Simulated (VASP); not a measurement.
Co: single point with PBEsol

The system is Co.

```
Co
1.0
     0.00000    2.39240    2.39240
     2.39240    0.00000    2.39240
     2.39240    2.39240    0.00000
Co
2
Direct
  0.12500 0.12500 0.12500
  0.87500 0.87500 0.87500
```

This isn't the form of Co at room conditions, which is hcp.

| Property | Result |
| --- | --- |
| Program | VASP 6.6.1 |
| Task | single point |
| Functional | PBEsol |
| Potentials or basis | VASP PAW PBE potentials, release 64 (Co_sv) |
| Cutoff | 690 eV |
| k mesh | 13 × 13 × 13 |
| Occupations | fermi-dirac, width 0.05 eV |
| Spin | collinear spin, ferromagnetic start |
| Starting moments | [-0.337, -0.337] μB |
| Dipole correction | no |
| Further INCAR settings | ALGO = Normal; EDIFF = 1e-06; NBANDS = 28 |

- Pressure: 5.5 GPa
- Net moment: -0.44 μB per cell
- Site moments: Co -0.22 μB
- Valence electrons inside the program's atomic spheres: Co 15.23

Levels at points of the mesh, in eV from the Fermi level:
Spin up:
| k point | band 15 | band 16 | band 17 | band 18 | band 19 | band 20 |
| --- | --- | --- | --- | --- | --- | --- |
| (0.00, 0.00, 0.00) | -1.07 | -1.07 | -1.07 | 0.46 | 0.46 | 14.08 |
Spin down:
| k point | band 15 | band 16 | band 17 | band 18 | band 19 | band 20 |
| --- | --- | --- | --- | --- | --- | --- |
| (0.00, 0.00, 0.00) | -1.29 | -1.29 | -1.29 | 0.23 | 0.23 | 14.00 |

Run time: 7.7 min on 1 thread of AMD EPYC 7571, with other jobs on the host, peak memory 0.24 GiB.

Caveat: the cell stands under pressure; the PAW data sets were made with another functional, which shifts forces and pressure a little.
